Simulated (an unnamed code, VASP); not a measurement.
# NiSO: VASP beside the unnamed code

File POSCAR:

```
NiSO
1.0
    3.0482152381      0.0076205381      0.0000000000
   -1.5175080394      2.6360215634      0.0000000000
    0.0000000000      0.0000000000     28.7292417592
Ni O S
1 1 1
Direct
    0.0003037198      0.0000022736      0.3174732070
    0.3338581212      0.6666628527      0.3483807006
    0.6658381590      0.3333348737      0.2739550935
```

INCAR.step1

```
SYSTEM = NiSO
PREC = Accurate ; ENCUT = 520
ISMEAR = 0 ; SIGMA = 0.01
LREAL = .False. ; LASPH = .True.
NELM = 60 ; LDIPOL = .True.
IDIPOL = 3 ; DIPOL = 0.5 0.5 0.313
NBANDS = 18 ; GGA = PE
ALGO = Normal ; EDIFF = 1E-4
LWAVE = .True. ; LCHARG = .False.
```

Contents of INCAR.step2:

```
SYSTEM = NiSO
PREC = Accurate ; ENCUT = 520
EDIFF = 1E-7 ; ISMEAR = 0
SIGMA = 0.01 ; LREAL = .False.
LASPH = .True. ; NELM = 60
ALGO = Normal ; ISIF = 2
LWAVE = .False. ; LCHARG = .True.
LDIPOL = .True. ; IDIPOL = 3
DIPOL = 0.5 0.5 0.313 ; METAGGA = R2SCAN
LMIXTAU = .True. ; LELF = .True.
LVHAR = .True. ; LVACPOTAV = .True.
NBANDS = 18 ; ISTART = 1
```

File KPOINTS:

```
regular mesh
0
Gamma
  12 12 1
  0 0 0
```

Input for the unnamed code:

```yaml
crystal:
  lattice:
    - [3.0482152381, 0.0076205381, 0.0]
    - [-1.5175080394, 2.6360215634, 0.0]
    - [0.0, 0.0, 28.7292417592]
  atoms:
    - { symbol: Ni, position: [0.0003037198, 2.2736e-06, 0.317473207] }
    - { symbol: O, position: [0.3338581212, 0.6666628527, 0.3483807006] }
    - { symbol: S, position: [0.665838159, 0.3333348737, 0.2739550935] }
  periodic: [true, true, false]
kpoints:
  mp_grid: { grid: [12, 12, 1] }
  band_path:
    path:
      - [0.0, 0.0, 0.0]
      - [0.5, 0.0, 0.0]
      - [0.3333333333, 0.3333333333, 0.0]
      - [0.0, 0.25, 0.0]
      - [0.130208, -0.260417, 0.0]
    npoints: 1
hamiltonian:
  xc: r2scan
scf:
  occupations: { method: fixed }
  n_extra_bands: 4
output:
  forces: true
  stress: true
  eigenvalues: true
```

Change from the starting cell: shear_xy strain +0.5%.

Alike in both runs: task single point; functional r2SCAN; k mesh 12 × 12 × 1; no spin polarisation.

```csv
,VASP,unnamed code
version,VASP 6.6.1,unnamed code
potentials or method,"VASP PAW PBE potentials, release 64 (Ni, O, S)","plane waves, PAW"
plane-wave cutoff (eV),520,500
occupations,"gaussian, width 0.01 eV",fixed
valence electrons in the cell,22,30
```

|  | VASP | unnamed code | unnamed code less VASP |
| --- | --- | --- | --- |
| gap on the k mesh at the Fermi level (eV) | 0.51 | 0.55 | +0.035 |
| rms of the force components (eV/Å) | 0.015 | 0.000 | -0.0152 |

VASP's potentials were made for PBE, not for r2SCAN. Atom by atom the forces differ by 0.015 eV/Å (rms over components). VASP's potentials hold 22 valence electrons a cell and the unnamed code's 30, so a difference there can come from the potentials and not from the codes.

Cost of the runs:

|  | VASP | unnamed code |
| --- | --- | --- |
| wall time | not given | 39 s |
| run on | 1 core | 4 threads |
| processor | Intel Xeon 6975P-C (Granite Rapids) | AMD EPYC (Zen 3) |
| launch command | `mpirun -np 1 vasp_std > vasp.out` | `dft run input.yaml --threads 4 --pin off --max-ram 5529MiB --backend cpu --events-out ev --progress --plain --runs-dir out` |

Each run was timed once on a host shared with other jobs, which can slow it. A run may also have computed things that aren't shown. The unnamed code was a development build.
